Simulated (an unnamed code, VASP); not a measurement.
NaCl in VASP and in the unnamed code

```xyz
2
Lattice="3.5274 0.0000 0.0000 0.0000 3.5274 0.0000 0.0000 0.0000 3.5274" Properties=species:S:1:pos:R:3 pbc="T T T"
Na    0.0000    0.0000    0.0000
Cl    1.7637    1.7637    1.7637
```

Alike in both runs: task single point; functional r2SCAN; k mesh 6 × 6 × 6; no spin polarisation.

```csv
,VASP,unnamed code
version,VASP 6.6.1,unnamed code
potentials or method,"VASP PAW PBE potentials, release 64 (Na_sv, Cl)","plane waves, PAW"
plane-wave cutoff (eV),1250,500
occupations,"gaussian, width 0.01 eV",fixed
valence electrons in the cell,16,16
```

```csv
,VASP,unnamed code,unnamed code less VASP
gap on the k mesh at the Fermi level (eV),4.70,4.71,0.000
pressure (GPa),-1.5,-1.5,+0.07
```

VASP's potentials were made for PBE, not for r2SCAN.

Cost of the runs:

|  | VASP | unnamed code |
| --- | --- | --- |
| wall time | not given | 1.4 s |
| run on | 1 core | 2 threads |
| processor | Intel Xeon Platinum 8488C (Sapphire Rapids) | Arm Neoverse V1 |
| launch command | `mpirun -np 1 vasp_std > vasp.out` | `dft run input.yaml --threads 2 --pin off --max-ram 3686MiB --backend cpu --events-out ev --progress --plain --runs-dir out` |

Each run was timed once on a shared host, so it is rough. A run may also have computed things that aren't shown. The unnamed code was a development build. These times show the scale of the cost.
